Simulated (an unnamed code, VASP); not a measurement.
# Two plane-wave programs on RePb

```
CELL_PARAMETERS angstrom
3.59390 0.00000 0.00000
0.00000 3.59390 0.00000
0.00000 0.00000 3.59390
ATOMIC_POSITIONS crystal
Re 0.00000 0.00000 0.00000
Pb 0.50000 0.50000 0.50000
```

Alike in both runs: task relaxation of cell and atoms; functional PBE; k mesh 6 × 6 × 6; occupations gaussian, width 0.1 eV; no spin polarisation.

|  | VASP | unnamed code |
| --- | --- | --- |
| version | VASP 6.6.1 | unnamed code |
| potentials or method | VASP PAW PBE potentials, release 64 (Re, Pb_d), cutoff 600 eV | scalar-relativistic, plane waves, PAW |
| valence electrons in the cell | 21 | 29 |

```tsv
	VASP	unnamed code	unnamed code less VASP
gap on the k mesh at the Fermi level, each at its own relaxed structure (eV)	none	none	-
relaxed volume (Å³/atom)	19.15	19.20	+0.053
relaxed cell length with the largest relative difference (Å)	3.371	3.374	+0.0031
```

A gap of «none» marks a metal or a gap that the smearing closes. VASP's potentials hold 21 valence electrons a cell and the unnamed code's 29, so a difference there can come from the potentials and not from the codes.

Neither program's run includes spin-orbit coupling. Noted on VASP's run: the volume moved by over 15 %.

Run times:

- unnamed code: 8.6 s of wall time on 1 thread of an Arm Neoverse V1, started by `dft run input.yaml --threads 1 --pin off --max-ram 2560MiB --backend cpu --events-out ev --progress --plain --runs-dir out`.

Each run was timed once on a shared host, so it is rough. The unnamed code's time covers its whole relaxation, of 5 steps. The unnamed code was a development build.
